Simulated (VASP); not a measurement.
Ge, 2 atoms in the cell. The structure is cubic, space group Fd-3m (No. 227). The conventional cell has a = 5.732 Å, b = 5.732 Å, c = 5.732 Å, α = 90.00°, β = 90.00°, γ = 90.00°. Within 3.3 Å of Ge (site symmetry -43m) lie 4 Ge at 2.48 Å. 

| Item | Value |
| --- | --- |
| Program | VASP 6.6.1 |
| Task | single point |
| Functional | PBEsol |
| Potentials or basis | VASP PAW PBE potentials, release 64 (Ge_d) |
| Cutoff | 500 eV |
| k mesh | 6 × 6 × 6 |
| Occupations | methfessel-paxton, width 0.1 eV |
| Spin | no spin polarisation |
| Dipole correction | no |
| Further INCAR settings | ALGO = Normal; EDIFF = 1e-06; NBANDS = 21 |

Potentials or basis: VASP PAW PBE potentials, release 64 (Ge_d).

Launch:

```bash
$ cat potpaw_PBE.64/Ge_d/POTCAR > POTCAR
$ mpirun -np 1 vasp_std > vasp.out
```

Hardware: 1 thread of Intel Xeon 8481C, with other jobs on the host.

Question: How long does it take, and how much memory?

Answer: Wall time 8.2 s on 1 thread of Intel Xeon 8481C (shared host), peak memory 0.16 GiB. Counts: scf iterations 11, k points 16.
